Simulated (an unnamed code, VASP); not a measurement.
## MgSe in VASP and in the unnamed code

Contents of INCAR:

```
SYSTEM = MgSe
ALGO = Normal
EDIFF = 1E-8
ENCUT = 520
GGA = PE
GGA_COMPAT = .False.
ISIF = 2
ISMEAR = -1
LASPH = .True.
LCHARG = .False.
LEFG = .True.
LORBIT = 11
LORBMOM = .True.
LREAL = .False.
LSORBIT = .True.
LWAVE = .False.
MAGMOM = 0 0 0 0 0 0
NBANDS = 20
NELM = 200
PREC = Accurate
SIGMA = 0.01
```

Contents of KPOINTS:

```
k-points
0
Gamma
  10 10 10
  0 0 0
```

POSCAR

```
MgSe
1.0
    0.0000000000      2.7337235204      2.7337235204
    2.7337235204      0.0000000000      2.7337235204
    2.7337235204      2.7337235204      0.0000000000
Mg Se
1 1
Direct
    0.0000000000      0.0000000000      0.0000000000
    0.5000000000      0.5000000000      0.5000000000
```

Input for the unnamed code:

```yaml
crystal:
  lattice:
    - [0.0, 2.7337235204, 2.7337235204]
    - [2.7337235204, 0.0, 2.7337235204]
    - [2.7337235204, 2.7337235204, 0.0]
  atoms:
    - { symbol: Mg, position: [0.0, 0.0, 0.0] }
    - { symbol: Se, position: [0.5, 0.5, 0.5] }
kpoints:
  mp_grid: { grid: [10, 10, 10] }
  band_path:
    path:
      - [0.0, 0.0, 0.0]
      - [0.5, 0.0, 0.5]
      - [0.625, 0.25, 0.625]
      - [0.375, 0.375, 0.75]
      - [0.0, 0.0, 0.0]
      - [0.5, 0.5, 0.5]
      - [0.5, 0.25, 0.75]
      - [0.5, 0.0, 0.5]
    npoints: 5
scf:
  occupations: { method: fermi_dirac, width: 0.01 }
hamiltonian:
  xc: pbe
  pseudopotentials: { kind: paw_fr }
output:
  forces: true
  stress: true
  eigenvalues: true
  efg: { contact_densities: true }
magnetization:
  noncollinear: true
  spin_orbit: true
```

Alike in both runs: task electric field gradients; functional PBE; k mesh 10 × 10 × 10; occupations fermi-dirac, width 0.01 eV; non-collinear spin, spin-orbit coupling.

```csv
,VASP,unnamed code
version,VASP 6.6.1,unnamed code
potentials or method,"VASP PAW PBE potentials, release 64 (Mg, Se)","PAW with the unnamed code's default frozen-core files, fully relativistic files with spin-orbit coupling"
plane-wave cutoff (eV),520,420
valence electrons in the cell,8,26
```

|  | VASP | unnamed code | unnamed code less VASP |
| --- | --- | --- | --- |
| pressure (GPa) | 1.3 | 1.4 | +0.12 |

VASP's potentials hold 8 valence electrons a cell and the unnamed code's 26, so a difference there can come from the potentials and not from the codes.
